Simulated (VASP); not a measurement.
# CuI (Imm2) in VASP: notebook

CuI is run at these levels: PBE; tasks: single point.

Program: VASP 6.6.1. These are calculated values, not measurements. Logs are shortened: lines on timing, memory, paths and dates and some standing lists are left out, and cuts for length are marked.

## (1) The cell of the first run

Symmetry: Imm2, No. 44, orthorhombic system. Conventional cell: a = 4.048 Å, b = 5.724 Å, c = 4.048 Å, α = 90.00°, β = 90.00°, γ = 90.00°. Cu (site symmetry mm2) has 6 I at 2.76 to 2.97 Å within 3.6 Å. I (site symmetry mm2) has 6 Cu at 2.76 to 2.97 Å within 3.6 Å.

## (2) Single point, PBE

Contents of INCAR:

```
ALGO = Normal
EDIFF = 1E-6
ENCUT = 520
GGA = PE
ISIF = 2
ISMEAR = 0
LASPH = T
LCHARG = F
LREAL = F
LWAVE = F
NBANDS = 16
NELM = 100
PREC = Accurate
SIGMA = 0.15
```

Contents of KPOINTS:

```
k-points
0
Gamma
  14 14 14
```

Contents of POSCAR:

```
CuI
1.0
    0.0000000000      2.8620890000      2.8620890000
    2.8620890000      0.0000000000      2.8620890000
    2.8620890000      2.8620890000      0.0000000000
Cu I
1 1
Direct
   -0.0370589514      0.0000000000      0.0000000000
    0.5000000000      0.5000000000      0.5000000000
```

Potentials or basis: VASP PAW PBE potentials, release 64 (Cu, I).

The run is started by

```sh
> cat potpaw_PBE.64/Cu/POTCAR potpaw_PBE.64/I/POTCAR > POTCAR
> mpirun -np 1 vasp_std > vasp.out
```

OUTCAR:

```text
EDIFF = 1E-6
   ENCUT = 520
   GGA = PE
   ISIF = 2
   ISMEAR = 0
   LASPH = T
   LREAL = F
   NELM = 100
   PREC = Accurate

 ion  position               nearest neighbor table
   1  0.963  0.000  0.000-   2 2.76   2 2.76   2 2.87   2 2.87   2 2.97   2 2.97
   2  0.500  0.500  0.500-   1 2.76   1 2.76   1 2.87   1 2.87   1 2.97   1 2.97

  LATTYP: Found a face centered cubic cell.
 ALAT       =     5.7241780000

  Lattice vectors:

 A1 = (   0.0000000000,   2.8620890000,   2.8620890000)
 A2 = (   2.8620890000,   0.0000000000,   2.8620890000)
 A3 = (   2.8620890000,   2.8620890000,   0.0000000000)

Analysis of symmetry for initial positions (statically):
=====================================================================
 Subroutine PRICEL returns:
 Original cell was already a primitive cell.

 Routine SETGRP: Setting up the symmetry group for a
 face centered cubic supercell.

 Subroutine GETGRP returns: Found  4 space group operations
 (whereof  4 operations were pure point group operations)
 out of a pool of 48 trial point group operations.

The static configuration has the point symmetry C_2v.

Analysis of symmetry for dynamics (positions and initial velocities):
=====================================================================
 Subroutine PRICEL returns:
 Original cell was already a primitive cell.

 Routine SETGRP: Setting up the symmetry group for a
 face centered cubic supercell.

 Subroutine GETGRP returns: Found  4 space group operations
 (whereof  4 operations were pure point group operations)
 out of a pool of 48 trial point group operations.

The dynamic configuration has the point symmetry C_2v.

 Subroutine INISYM returns: Found  4 space group operations
 (whereof  4 operations are pure point group operations),
 and found     1 'primitive' translations

----------------------------------------------------------------------------------------

                                     Primitive cell

  volume of cell :      46.8899

  direct lattice vectors                    reciprocal lattice vectors
     0.000000000  2.862089000  2.862089000    -0.174697572  0.174697572  0.174697572
     2.862089000  0.000000000  2.862089000     0.174697572 -0.174697572  0.174697572
     2.862089000  2.862089000  0.000000000     0.174697572  0.174697572 -0.174697572

  length of vectors
     4.047605081  4.047605081  4.047605081     0.302585071  0.302585071  0.302585071

  position of ions in fractional coordinates (direct lattice)
     0.962941049  0.000000000  0.000000000
     0.500000000  0.500000000  0.500000000

  ion indices of the primitive-cell ions
   primitive index   ion index
                 1           1
                 2           2

----------------------------------------------------------------------------------------

 KPOINTS: k-points

Automatic generation of k-mesh.
 Grid dimensions read from file:
 generate k-points for:   14   14   14

 Generating k-lattice:

  Cartesian coordinates                     Fractional coordinates (reciprocal lattice)
    -0.012478398  0.012478398  0.012478398     0.071428571  0.000000000  0.000000000
     0.012478398 -0.012478398  0.012478398     0.000000000  0.071428571  0.000000000
     0.012478398  0.012478398 -0.012478398     0.000000000  0.000000000  0.071428571

  Length of vectors
     0.021613219  0.021613219  0.021613219

  Shift w.r.t. Gamma in fractional coordinates (k-lattice)
     0.000000000  0.000000000  0.000000000

 Subroutine IBZKPT returns following result:
 ===========================================

 Found    428 irreducible k-points:

 Following reciprocal coordinates:
            Coordinates               Weight
  0.000000  0.000000  0.000000      1.000000
  0.071429  0.000000  0.000000      4.000000
  0.000000  0.071429  0.000000      4.000000
  0.142857  0.000000  0.000000      4.000000
  0.000000  0.142857  0.000000      4.000000
  0.214286  0.000000  0.000000      4.000000
[... 16 lines left out ...]
  0.000000  0.214286  0.071429      4.000000
  0.071429  0.000000  0.214286      8.000000
 [... further k-points ...]
   k-points           NKPTS =    428   k-points in BZ     NKDIM =    428   number of bands    NBANDS=     16
   number of dos      NEDOS =    301   number of ions     NIONS =      2
   total plane-waves  NPLWV =  27000
   dimension x,y,z NGX =    30 NGY =   30 NGZ =   30
   dimension x,y,z NGXF=    60 NGYF=   60 NGZF=   60
   ions per type =               1   1
   NGX,Y,Z   is equivalent  to a cutoff of  12.32, 12.32, 12.32 a.u.
   NGXF,Y,Z  is equivalent  to a cutoff of  24.64, 24.64, 24.64 a.u.
 SYSTEM =  unknown system
   PREC   = accura    normal or accurate (medium, high low for compatibility)
   ISTART =      0    job   : 0-new  1-cont  2-samecut
   ICHARG =      2    charge: 1-file 2-atom 10-const
   ISPIN  =      1    spin polarized calculation?
   LNONCOLLINEAR =      F non collinear calculations
   LSORBIT =      F    spin-orbit coupling
   LASPH  =      T    aspherical Exc in radial PAW
   ENCUT  =  520.0 eV  38.22 Ry    6.18 a.u.   7.53  7.53  7.53*2*pi/ulx,y,z
   NELM   =    100;   NELMIN=  2; NELMDL= -5     # of ELM steps
   EDIFF  = 0.1E-05   stopping-criterion for ELM
   LREAL  =      F    real-space projection
   EDIFFG = 0.1E-04   stopping-criterion for IOM
   NSW    =      0    number of steps for IOM
   IBRION =     -1    ionic relax: 0-MD 1-quasi-New 2-CG
   NFREE  =      0    steps in history (QN), initial steepest desc. (CG)
   ISIF   =      2    stress and relaxation
   ISYM   =      2    0-nonsym 1-usesym 2-fastsym
   POTIM  = 0.5000    time-step for ionic-motion
   TEBEG  =    0.0;   TEEND  =   0.0 temperature during run
   PSTRESS=    0.0 pullay stress
   NELECT =      18.0000    total number of electrons
   NUPDOWN=      -1.0000    fix difference up-down
   EMIN   =  10.00;   EMAX   =-10.00  energy-range for DOS
   EFERMI =   0.00;   METHOD = LEGACY
   ISMEAR =     0;   SIGMA  =   0.15  broadening in eV -4-tet -1-fermi 0-gaus
   EFERMI_NEDOS =   21; number of points for ismear=-14 and -15
   IALGO  =     38    algorithm
   IMIX   =      4    mixing-type and parameters
     AMIX     =   0.40;   BMIX     =  1.00
     AMIX_MAG =   1.60;   BMIX_MAG =  1.00
  volume/ion in A,a.u.               =      23.44       158.21
  Fermi-wavevector in a.u.,A,eV,Ry     =   1.189796  2.248389 19.260607  1.415615
  Thomas-Fermi vector in A             =   2.325895
   LORBIT       =      0    0 simple, 1 ext, 2 COOP (PROOUT), +10 PAW based schemes
   GGA     = PE    functional components
   LHFCALC =     F    Hartree Fock is set to
   AEXX    =    0.0000 exact exchange contribution
   IVDW    =     0    specifies the selected vdW correction
   LEPSILON=     F    determine dielectric tensor
   LRPA    =     F    only Hartree local field effects (RPA)
 non-spin polarized calculation
 Gauss-broadening in eV      SIGMA  =   0.15
  energy-cutoff  :      520.00
  volume of cell :       46.89
 maximum number of plane-waves:      1291
   NGX = 15   NGY = 15   NGZ = 15

 number of electron      18.0000004 magnetization

 Free energy of the ion-electron system (eV)
  ---------------------------------------------------
  ext. energy  EPLUGINS =         0.00000000
  ---------------------------------------------------
  free energy    TOTEN  =        -5.09578832 eV

  energy without entropy =       -5.09066034  energy(sigma->0) =       -5.09322433

 E-fermi :   6.2183     XC(G=0): -10.0204

 val. band max:        6.2045057950   @ k =   0.5000   0.0000   0.0000
 cond. band min:       6.2502311618   @ k =   0.0714  -0.4286   0.5000
 fundamental gap:      0.0457253668
 Fermi energy:         6.2183422561

 k-point     1 :       0.0000    0.0000    0.0000
  band No.  band energies     occupation
      1      -8.0770      2.00000
      2       3.9368      2.00000
      3       3.9927      2.00000
      4       4.0809      2.00000
      5       4.2504      2.00000
      6       4.2574      2.00000
[... 8 lines left out ...]
     15      15.0173      0.00000
     16      15.0466      0.00000

 k-point     2 :       0.0714    0.0000    0.0000
  band No.  band energies     occupation
      1      -8.0387      2.00000
      2       3.6835      2.00000
      3       3.7891      2.00000
      4       3.9326      2.00000
      5       4.2616      2.00000
      6       4.2650      2.00000
[... 8 lines left out ...]
     15      14.5814      0.00000
     16      14.9088      0.00000

 k-point     3 :       0.0000    0.0714    0.0000
  band No.  band energies     occupation
      1      -8.0387      2.00000
      2       3.6122      2.00000
      3       3.8557      2.00000
      4       3.9974      2.00000
      5       4.2463      2.00000
      6       4.2626      2.00000
[... 8 lines left out ...]
     15      14.5775      0.00000
     16      14.8845      0.00000

 k-point     4 :       0.1429    0.0000    0.0000
  band No.  band energies     occupation
      1      -7.9279      2.00000
      2       2.9104      2.00000
      3       3.5106      2.00000
      4       3.5880      2.00000
      5       4.2923      2.00000
      6       4.2929      2.00000
[... 8 lines left out ...]
     15      14.3663      0.00000
     16      14.6694      0.00000
[... 324 lines left out ...]
 k-point    22 :       0.2143    0.0714    0.0000
  band No.  band energies     occupation
      1      -7.7894      2.00000
      2       2.2129      2.00000
      3       3.2742      2.00000
      4       3.4056      2.00000
      5       4.2872      2.00000
      6       4.3358      2.00000
[... 8 lines left out ...]
     15      15.1732      0.00000
     16      15.3309      0.00000

 k-point    23 :       0.0000    0.2143    0.0714
  band No.  band energies     occupation
      1      -7.7891      2.00000
      2       2.2057      2.00000
      3       3.2851      2.00000
      4       3.4358      2.00000
      5       4.2601      2.00000
      6       4.3346      2.00000
[... 8 lines left out ...]
     15      15.1569      0.00000
     16      15.3115      0.00000

 k-point    24 :       0.0714    0.0000    0.2143
  band No.  band energies     occupation
      1      -7.7887      2.00000
      2       2.1897      2.00000
      3       3.3224      2.00000
      4       3.4120      2.00000
      5       4.2875      2.00000
      6       4.3247      2.00000
[... 8 lines left out ...]
     15      15.1759      0.00000
     16      15.3150      0.00000

 [... further k-points ...]

------------------------ aborting loop because EDIFF is reached ----------------------------------------

  FORCE on cell =-STRESS in cart. coord.  units (eV):
  Direction    XX          YY          ZZ          XY          YZ          ZX
  --------------------------------------------------------------------------------------
  -------------------------------------------------------------------------------------
  Total        0.0995995      0.2442147      0.2442147      0.0000000     -0.0179875      0.0000000
  in kB        3.4032077      8.3445496      8.3445496      0.0000000     -0.6146122      0.0000000
  external PRESSURE =       6.6974356 kB  Pullay stress =       0.0000000 kB

 VOLUME and BASIS-vectors are now :
 -----------------------------------------------------------------------------
  energy-cutoff  :      520.00
  volume of cell :       46.89
      direct lattice vectors                 reciprocal lattice vectors
     0.000000000  2.862089000  2.862089000    -0.174697572  0.174697572  0.174697572
     2.862089000  0.000000000  2.862089000     0.174697572 -0.174697572  0.174697572
     2.862089000  2.862089000  0.000000000     0.174697572  0.174697572 -0.174697572

 POSITION                                       TOTAL-FORCE (eV/Angst)
 -----------------------------------------------------------------------------------
      0.00000      2.75602      2.75602         0.000000      0.012852      0.012852
      2.86209      2.86209      2.86209         0.000000     -0.012852     -0.012852
 -----------------------------------------------------------------------------------
    total drift:                                0.000001     -0.000114     -0.000115

  FREE ENERGIE OF THE ION-ELECTRON SYSTEM (eV)
  ---------------------------------------------------
  free  energy   TOTEN  =        -5.0957883190 eV

  energy  without entropy=       -5.0906603426  energy(sigma->0) =       -5.09322433
```

Wall time 2.3 min (1 thread of Intel Xeon 6975P-C (Granite Rapids), shared host); peak memory 0.44 GiB.

Results:

```yaml
Free_energy: -5.0958 eV
Pressure: 0.7 GPa
Largest_force: 0.018 eV/Å
Band_gap_on_the_k_mesh: zero (bands 9 and 10 overlap by 0.42 eV)
```

Forces on the atoms (eV/Å):
```
Cu   0.000  0.013  0.013
I    0.000 -0.013 -0.013
```

Caveat: semilocal functionals underestimate gaps, and a narrow one can read as zero; spin-orbit coupling is left out, which moves the levels of the heavy elements.

## (3) Single point, PBE

Contents of INCAR:

```
ALGO = Normal ; EDIFF = 1E-7
ENCUT = 520 ; GGA = PE
ISIF = 2 ; ISMEAR = 0
LASPH = T ; LCHARG = F
LREAL = F ; LWAVE = F
NBANDS = 16 ; NELM = 100
PREC = Accurate ; SIGMA = 0.15
```

KPOINTS is that of step 2.

Changes to POSCAR since step 2:

```diff
@@ -8,3 +8,3 @@
 Direct
-   -0.0370589514      0.0000000000      0.0000000000
+    0.0494119352      0.0000000000      0.0000000000
     0.5000000000      0.5000000000      0.5000000000
```

Potentials or basis: VASP PAW PBE potentials, release 64 (Cu, I).

The run is started by

```sh
> cat potpaw_PBE.64/Cu/POTCAR potpaw_PBE.64/I/POTCAR > POTCAR
> mpirun -np 1 vasp_std > vasp.out
```

Run time: 2.4 min. Hardware: 1 thread of Intel Xeon 6975P-C (Granite Rapids), shared host; peak memory 0.44 GiB.

It converged, with:

```
Free energy            : -5.0946 eV
Pressure               : 0.9 GPa
Largest force          : 0.031 eV/Å
Band gap on the k mesh : zero (bands 9 and 10 overlap by 0.39 eV)
```

Forces on the atoms (eV/Å):
```
Cu   0.000 -0.022 -0.022
I    0.000  0.022  0.022
```

Stress tensor (GPa, compression positive):
```
 0.27  0.00  0.00
 0.00  1.14 -0.12
 0.00 -0.12  1.14
```

Levels at points of the mesh, in eV from the Fermi level:
```tsv
k point	band 6	band 7	band 8	band 9	band 10	band 11	band 12	band 13
(0.00, 0.00, 0.00)	-1.96	-1.51	-1.42	-1.40	0.91	7.11	7.14	7.35
(0.50, 0.00, 0.00)	-1.74	-1.64	-0.04	-0.01	2.81	4.43	4.47	5.66
(0.00, 0.50, 0.00)	-1.74	-1.66	-0.14	-0.06	2.87	4.49	4.53	5.64
(0.50, 0.50, 0.00)	-1.82	-1.68	-1.66	-1.56	-0.39	4.39	10.06	10.10
(0.00, 0.50, 0.50)	-1.78	-1.67	-1.66	-1.53	-0.40	4.34	10.05	10.19
```

Caveat: the cell differs from its parent crystal (all Cu atoms moved -0.200 Å, as atom 1 towards its neighbour atom 1 (Cu) at 4.048 Å); semilocal functionals underestimate gaps, and a narrow one can read as zero; spin-orbit coupling is left out, which moves the levels of the heavy elements.

The gap in the log of VASP goes by the Fermi energy; the results here count the filled bands.